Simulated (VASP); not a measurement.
Set up this calculation in VASP 6.6.1, as the native input.

```yaml
Task: single point
Functional: r2SCAN
Potentials_or_basis: VASP PAW PBE potentials, release 64 (Ga_d, Sb_d_GW)
Cutoff: 550 eV
k_mesh: 8 × 8 × 8
Occupations: fermi-dirac, width 0.02 eV
Spin: no spin polarisation
Dipole_correction: no
Further_INCAR_settings: ALGO = Normal; EDIFF = 1e-06; NBANDS = 21
```

The system is GaSb.

```
CELL_PARAMETERS angstrom
0.00000 3.06588 3.03522
3.06588 0.00000 3.03522
3.06588 3.06588 0.00000
ATOMIC_POSITIONS crystal
Ga 0.00000 0.00000 0.00000
Sb 0.25000 0.25000 0.25000
```

This cell differs from its parent crystal: uniaxial z strain -1.0%.

The input as run:

POSCAR

```
GaSb
1.0
    0.0000000000      3.0658787979      3.0352200099
    3.0658787979      0.0000000000      3.0352200099
    3.0658787979      3.0658787979      0.0000000000
Ga Sb
1 1
Direct
    0.0000000000      0.0000000000      0.0000000000
    0.2500000000      0.2500000000      0.2500000000
```

INCAR.step1

```
SYSTEM = GaSb
PREC     = Accurate       ! precision mode
ENCUT    = 550            ! plane-wave cutoff, eV
ISMEAR   = -1             ! smearing method
SIGMA    = 0.02           ! smearing width, eV
LREAL    = .FALSE.        ! projectors in reciprocal space
LASPH    = .TRUE.         ! aspherical terms in the spheres
NELM     = 120            ! most SCF steps
NBANDS   = 21             ! bands
GGA      = PE             ! functional
ALGO     = Normal         ! electronic algorithm
EDIFF    = 1E-5           ! SCF threshold, eV
LWAVE    = .TRUE.         ! write WAVECAR
LCHARG   = .FALSE.        ! write CHGCAR
GGA_COMPAT= .FALSE.
```

INCAR.step2

```
SYSTEM = GaSb
PREC     = Accurate       ! precision mode
ENCUT    = 550            ! plane-wave cutoff, eV
EDIFF    = 1E-6           ! SCF threshold, eV
ISMEAR   = -1             ! smearing method
SIGMA    = 0.02           ! smearing width, eV
LREAL    = .FALSE.        ! projectors in reciprocal space
LASPH    = .TRUE.         ! aspherical terms in the spheres
NELM     = 120            ! most SCF steps
ALGO     = Normal         ! electronic algorithm
ISIF     = 2              ! what is computed and relaxed
LWAVE    = .FALSE.        ! write WAVECAR
LCHARG   = .TRUE.         ! write CHGCAR
METAGGA  = R2SCAN         ! meta-GGA
LMIXTAU  = .TRUE.       
LELF     = .TRUE.         ! ELF
LVHAR    = .TRUE.       
NBANDS   = 21             ! bands
ISTART   = 1            
GGA_COMPAT= .FALSE.
```

KPOINTS

```
Automatic mesh
0
G
  8 8 8
  0 0 0
```

Potentials or basis: VASP PAW PBE potentials, release 64 (Ga_d, Sb_d_GW).

The run is started by

```bash
$ cat potpaw_PBE.64/Ga_d/POTCAR potpaw_PBE.64/Sb_d_GW/POTCAR > POTCAR
$ cp INCAR.step1 INCAR
$ mpirun -np 1 vasp_std > vasp.out
$ cp INCAR.step2 INCAR
$ mpirun -np 1 vasp_std > vasp.out
```

Results of the run:

| Property | Result |
| --- | --- |
| Pressure | 0.6 GPa |
| Band gap on the k mesh | 0.43 eV |

Caveat: the cell differs from its parent crystal (uniaxial z strain -1.0%); semilocal functionals underestimate gaps, and a narrow one can read as zero; the PAW data sets were made with another functional, which shifts forces and pressure a little; spin-orbit coupling is left out, which moves the levels of the heavy elements.

Run time: 3 min on 1 thread of Intel(R) Xeon(R) Platinum 8559C (Emerald Rapids), with other jobs on the host, peak memory 0.28 GiB.
